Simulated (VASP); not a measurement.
# W2AuN3 (Cmmm) in VASP: single point with PBE

Aim: the single point of W2AuN3 with PBE.

Program: VASP 6.6.1. These are calculated values, not measurements. Logs are shortened: lines on timing, memory, paths and dates and some standing lists are left out, and cuts for length are marked.

## (1) The cell of the first run

It takes space group Cmmm (No. 65, orthorhombic). The conventional cell has a = 3.775 Å, b = 13.197 Å, c = 3.183 Å, α = 90.00°, β = 90.00°, γ = 90.00°. W (site symmetry m2m) has 4 N at 1.94 to 2.25 Å within 2.6 Å. Au (site symmetry mmm) has 8 N at 2.47 to 2.89 Å and 8 W at 3.14 Å and 2 Au at 3.18 Å within 3.3 Å. N (site symmetry m2m) has 3 W at 1.94 to 2.25 Å and 2 N at 2.60 Å within 2.6 Å. Within 2.6 Å of N (site symmetry mmm) lie 2 W at 1.94 Å and 4 Au at 2.47 Å.

The cell was generated, and may not be a known phase.

## (2) Single point, PBE

INCAR

```
ALGO = Normal
EDIFF = 1E-6
ENCUT = 700
GGA = PE
GGA_COMPAT = False
ISIF = 2
ISMEAR = 0
LASPH = True
LCHARG = False
LREAL = False
LWAVE = False
NBANDS = 40
NELM = 120
PREC = Accurate
SIGMA = 0.15
```

KPOINTS

```
k-points
0
Gamma
  3 3 3
```

POSCAR

```
W2AuN3
1.0
    1.8876392664     -6.5985239901      0.0000000000
    1.8876392664      6.5985239901      0.0000000000
    0.0000000000      0.0000000000      3.1826651224
W Au N
2 1 3
Direct
    0.6470021049      0.3529978951      0.0000000000
    0.3529978951      0.6470021049      0.0000000000
    0.0000000000      0.0000000000      0.5000000000
    0.8175114397      0.1824885603      0.0000000000
    0.5000000000      0.5000000000      0.0000000000
    0.1824885603      0.8175114397      0.0000000000
```

Potentials or basis: VASP PAW PBE potentials, release 64 (W_sv, Au_sv_GW, N).

Command:

```
$ cat potpaw_PBE.64/W_sv/POTCAR potpaw_PBE.64/Au_sv_GW/POTCAR potpaw_PBE.64/N/POTCAR > POTCAR
$ mpirun -np 1 vasp_std > vasp.out
```

OUTCAR:

```text
EDIFF = 1E-6
   ENCUT = 700
   GGA = PE
   ISIF = 2
   ISMEAR = 0
   LASPH = True
   LREAL = False
   NELM = 120
   PREC = Accurate

 ion  position               nearest neighbor table
   1  0.647  0.353  0.000-   5 1.94   6 1.94   6 1.94   4 2.25   3 3.14   3 3.14   3 3.14   3 3.14
                             2 3.31   2 3.31
   2  0.353  0.647  0.000-   5 1.94   4 1.94   4 1.94   6 2.25   3 3.14   3 3.14   3 3.14   3 3.14
                             1 3.31   1 3.31
   3  0.000  0.000  0.500-   5 2.47   5 2.47   5 2.47   5 2.47   1 3.14   1 3.14   1 3.14   1 3.14
                             2 3.14   2 3.14   2 3.14   2 3.14
   4  0.818  0.182  0.000-   2 1.94   2 1.94   1 2.25
   5  0.500  0.500  0.000-   1 1.94   2 1.94   3 2.47   3 2.47   3 2.47   3 2.47
   6  0.182  0.818  0.000-   1 1.94   1 1.94   2 2.25

  LATTYP: Found a base centered orthorhombic cell.
 ALAT       =     3.7752785328
 B/A-ratio  =     3.4956488284
 C/A-ratio  =     0.8430278971

  Lattice vectors:

 A1 = (   1.8876392664,  -6.5985239901,   0.0000000000)
 A2 = (   1.8876392664,   6.5985239901,   0.0000000000)
 A3 = (   0.0000000000,   0.0000000000,   3.1826651224)

Analysis of symmetry for initial positions (statically):
=====================================================================
 Subroutine PRICEL returns:
 Original cell was already a primitive cell.

 Routine SETGRP: Setting up the symmetry group for a
 base centered orthorhombic supercell.

 Subroutine GETGRP returns: Found  8 space group operations
 (whereof  8 operations were pure point group operations)
 out of a pool of  8 trial point group operations.

The static configuration has the point symmetry D_2h.

Analysis of symmetry for dynamics (positions and initial velocities):
=====================================================================
 Subroutine PRICEL returns:
 Original cell was already a primitive cell.

 Routine SETGRP: Setting up the symmetry group for a
 base centered orthorhombic supercell.

 Subroutine GETGRP returns: Found  8 space group operations
 (whereof  8 operations were pure point group operations)
 out of a pool of  8 trial point group operations.

The dynamic configuration has the point symmetry D_2h.

 Subroutine INISYM returns: Found  8 space group operations
 (whereof  8 operations are pure point group operations),
 and found     1 'primitive' translations

----------------------------------------------------------------------------------------

                                     Primitive cell

  volume of cell :      79.2842

  direct lattice vectors                    reciprocal lattice vectors
     1.887639266 -6.598523990  0.000000000     0.264881118 -0.075774522  0.000000000
     1.887639266  6.598523990  0.000000000     0.264881118  0.075774522  0.000000000
     0.000000000  0.000000000  3.182665122     0.000000000  0.000000000  0.314202080

  length of vectors
     6.863213595  6.863213595  3.182665122     0.275506416  0.275506416  0.314202080

  position of ions in fractional coordinates (direct lattice)
     0.647002105  0.352997895  0.000000000
     0.352997895  0.647002105  0.000000000
     0.000000000  0.000000000  0.500000000
     0.817511440  0.182488560  0.000000000
     0.500000000  0.500000000  0.000000000
     0.182488560  0.817511440  0.000000000

  ion indices of the primitive-cell ions
   primitive index   ion index
                 1           1
                 2           2
                 3           3
                 4           4
                 5           5
                 6           6

----------------------------------------------------------------------------------------

 KPOINTS: k-points

Automatic generation of k-mesh.
 Grid dimensions read from file:
 generate k-points for:    3    3    3

 Generating k-lattice:

  Cartesian coordinates                     Fractional coordinates (reciprocal lattice)
     0.088293706 -0.025258174  0.000000000     0.333333333  0.000000000  0.000000000
     0.088293706  0.025258174  0.000000000     0.000000000  0.333333333  0.000000000
     0.000000000  0.000000000  0.104734027     0.000000000  0.000000000  0.333333333

  Length of vectors
     0.091835472  0.091835472  0.104734027

  Shift w.r.t. Gamma in fractional coordinates (k-lattice)
     0.000000000  0.000000000  0.000000000

 Subroutine IBZKPT returns following result:
 ===========================================

 Found      8 irreducible k-points:

 Following reciprocal coordinates:
            Coordinates               Weight
  0.000000  0.000000  0.000000      1.000000
  0.333333  0.000000  0.000000      4.000000
  0.333333  0.333333  0.000000      2.000000
 -0.333333  0.333333  0.000000      2.000000
  0.000000  0.000000  0.333333      2.000000
  0.333333  0.000000  0.333333      8.000000
  0.333333  0.333333  0.333333      4.000000
 -0.333333  0.333333  0.333333      4.000000
   k-points           NKPTS =      8   k-points in BZ     NKDIM =      8   number of bands    NBANDS=     40
   number of dos      NEDOS =    301   number of ions     NIONS =      6
   total plane-waves  NPLWV = 100800
   dimension x,y,z NGX =    60 NGY =   60 NGZ =   28
   dimension x,y,z NGXF=   120 NGYF=  120 NGZF=   56
   ions per type =               2   1   3
   NGX,Y,Z   is equivalent  to a cutoff of  14.53, 14.53, 14.63 a.u.
   NGXF,Y,Z  is equivalent  to a cutoff of  29.07, 29.07, 29.25 a.u.
 SYSTEM =  unknown system
   PREC   = accura    normal or accurate (medium, high low for compatibility)
   ISTART =      0    job   : 0-new  1-cont  2-samecut
   ICHARG =      2    charge: 1-file 2-atom 10-const
   ISPIN  =      1    spin polarized calculation?
   LNONCOLLINEAR =      F non collinear calculations
   LSORBIT =      F    spin-orbit coupling
   LASPH  =      T    aspherical Exc in radial PAW
   ENCUT  =  700.0 eV  51.45 Ry    7.17 a.u.  14.81 14.81  6.87*2*pi/ulx,y,z
   NELM   =    120;   NELMIN=  2; NELMDL= -5     # of ELM steps
   EDIFF  = 0.1E-05   stopping-criterion for ELM
   LREAL  =      F    real-space projection
   EDIFFG = 0.1E-04   stopping-criterion for IOM
   NSW    =      0    number of steps for IOM
   IBRION =     -1    ionic relax: 0-MD 1-quasi-New 2-CG
   NFREE  =      0    steps in history (QN), initial steepest desc. (CG)
   ISIF   =      2    stress and relaxation
   ISYM   =      2    0-nonsym 1-usesym 2-fastsym
   POTIM  = 0.5000    time-step for ionic-motion
   TEBEG  =    0.0;   TEEND  =   0.0 temperature during run
   PSTRESS=    0.0 pullay stress
   NELECT =      62.0000    total number of electrons
   NUPDOWN=      -1.0000    fix difference up-down
   EMIN   =  10.00;   EMAX   =-10.00  energy-range for DOS
   EFERMI =   0.00;   METHOD = LEGACY
   ISMEAR =     0;   SIGMA  =   0.15  broadening in eV -4-tet -1-fermi 0-gaus
   EFERMI_NEDOS =   21; number of points for ismear=-14 and -15
   IALGO  =     38    algorithm
   IMIX   =      4    mixing-type and parameters
     AMIX     =   0.40;   BMIX     =  1.00
     AMIX_MAG =   1.60;   BMIX_MAG =  1.00
  volume/ion in A,a.u.               =      13.21        89.17
  Fermi-wavevector in a.u.,A,eV,Ry     =   1.508261  2.850200 30.951227  2.274851
  Thomas-Fermi vector in A             =   2.618739
   LORBIT       =      0    0 simple, 1 ext, 2 COOP (PROOUT), +10 PAW based schemes
   GGA     = PE    functional components
   LHFCALC =     F    Hartree Fock is set to
   AEXX    =    0.0000 exact exchange contribution
   IVDW    =     0    specifies the selected vdW correction
   LEPSILON=     F    determine dielectric tensor
   LRPA    =     F    only Hartree local field effects (RPA)
 non-spin polarized calculation
 Gauss-broadening in eV      SIGMA  =   0.15
  energy-cutoff  :      700.00
  volume of cell :       79.28
 maximum number of plane-waves:      3342
   NGX = 29   NGY = 29   NGZ = 13

 number of electron      62.0000000 magnetization

 Free energy of the ion-electron system (eV)
  ---------------------------------------------------
  ext. energy  EPLUGINS =         0.00000000
  ---------------------------------------------------
  free energy    TOTEN  =       -50.49302401 eV

  energy without entropy =      -50.44803942  energy(sigma->0) =      -50.47053172

 E-fermi :   7.8820     XC(G=0): -12.2793

 val. band max:        7.8760226188   @ k =  -0.3333   0.3333   0.3333
 cond. band min:       7.8839488206   @ k =   0.3333   0.3333   0.3333
 fundamental gap:      0.0079262018
 Fermi energy:         7.8819613281

 k-point     1 :       0.0000    0.0000    0.0000
  band No.  band energies     occupation
      1     -97.8133      2.00000
      2     -67.0693      2.00000
      3     -67.0638      2.00000
      4     -49.2304      2.00000
      5     -49.2083      2.00000
      6     -49.0978      2.00000
[... 32 lines left out ...]
     39      13.5514      0.00000
     40      14.2256      0.00000

 k-point     2 :       0.3333    0.0000    0.0000
  band No.  band energies     occupation
      1     -97.8133      2.00000
      2     -67.0673      2.00000
      3     -67.0646      2.00000
      4     -49.2332      2.00000
      5     -49.2082      2.00000
      6     -49.0975      2.00000
[... 32 lines left out ...]
     39      12.5783      0.00000
     40      13.9597      0.00000

 k-point     3 :       0.3333    0.3333    0.0000
  band No.  band energies     occupation
      1     -97.8132      2.00000
      2     -67.0672      2.00000
      3     -67.0648      2.00000
      4     -49.2332      2.00000
      5     -49.2082      2.00000
      6     -49.0975      2.00000
[... 165 lines left out ...]
  band No.  band energies     occupation
      1     -97.8127      2.00000
      2     -67.0616      2.00000
      3     -67.0593      2.00000
      4     -49.2308      2.00000
      5     -49.2061      2.00000
      6     -49.1241      2.00000
[... 32 lines left out ...]
     39      12.6102      0.00000
     40      14.9948      0.00000

 k-point     8 :      -0.3333    0.3333    0.3333
  band No.  band energies     occupation
      1     -97.8127      2.00000
      2     -67.0636      2.00000
      3     -67.0585      2.00000
      4     -49.2281      2.00000
      5     -49.2062      2.00000
      6     -49.1244      2.00000
[... 32 lines left out ...]
     39      12.8856      0.00000
     40      14.4252      0.00000

------------------------ aborting loop because EDIFF is reached ----------------------------------------

  FORCE on cell =-STRESS in cart. coord.  units (eV):
  Direction    XX          YY          ZZ          XY          YZ          ZX
  --------------------------------------------------------------------------------------
  -------------------------------------------------------------------------------------
  Total        0.5585323      0.5518131     -0.2188492     -0.0000000      0.0000000      0.0000000
  in kB       11.2868338     11.1510519     -4.4225105     -0.0000000      0.0000000      0.0000000
  external PRESSURE =       6.0051251 kB  Pullay stress =       0.0000000 kB

 VOLUME and BASIS-vectors are now :
 -----------------------------------------------------------------------------
  energy-cutoff  :      700.00
  volume of cell :       79.28
      direct lattice vectors                 reciprocal lattice vectors
     1.887639266 -6.598523990  0.000000000     0.264881118 -0.075774522  0.000000000
     1.887639266  6.598523990  0.000000000     0.264881118  0.075774522  0.000000000
     0.000000000  0.000000000  3.182665122     0.000000000  0.000000000  0.314202080

 POSITION                                       TOTAL-FORCE (eV/Angst)
 -----------------------------------------------------------------------------------
      1.88764     -1.93999      0.00000         0.000000     -0.035777      0.000000
      1.88764      1.93999      0.00000         0.000000      0.035777      0.000000
      0.00000      0.00000      1.59133         0.000000     -0.000000      0.000000
      1.88764     -4.19021      0.00000         0.000000      0.010596      0.000000
      1.88764      0.00000      0.00000         0.000000     -0.000000      0.000000
      1.88764      4.19021      0.00000         0.000000     -0.010596     -0.000000
 -----------------------------------------------------------------------------------
    total drift:                                0.000000      0.000000     -0.000000

  FREE ENERGIE OF THE ION-ELECTRON SYSTEM (eV)
  ---------------------------------------------------
  free  energy   TOTEN  =       -50.4930240067 eV

  energy  without entropy=      -50.4480394240  energy(sigma->0) =      -50.47053172
```

Run time: 3.5 min. Hardware: 1 thread of AMD EPYC, shared host; peak memory 0.3 GiB.

Results:

* Free energy: -50.4930 eV
* Pressure: 0.6 GPa
* Largest force: 0.036 eV/Å
* Band gap on the k mesh: zero (bands 31 and 32 overlap by 0.01 eV)

Forces in eV/Å, atoms in the order of the input:
```
W    0.000 -0.036  0.000
W    0.000  0.036  0.000
Au   0.000  0.000  0.000
N    0.000  0.011  0.000
N    0.000  0.000  0.000
N    0.000 -0.011  0.000
```

Caveat: the k points lie up to 0.66 Å⁻¹ apart; spin-orbit coupling is left out, which moves the levels of the heavy elements.
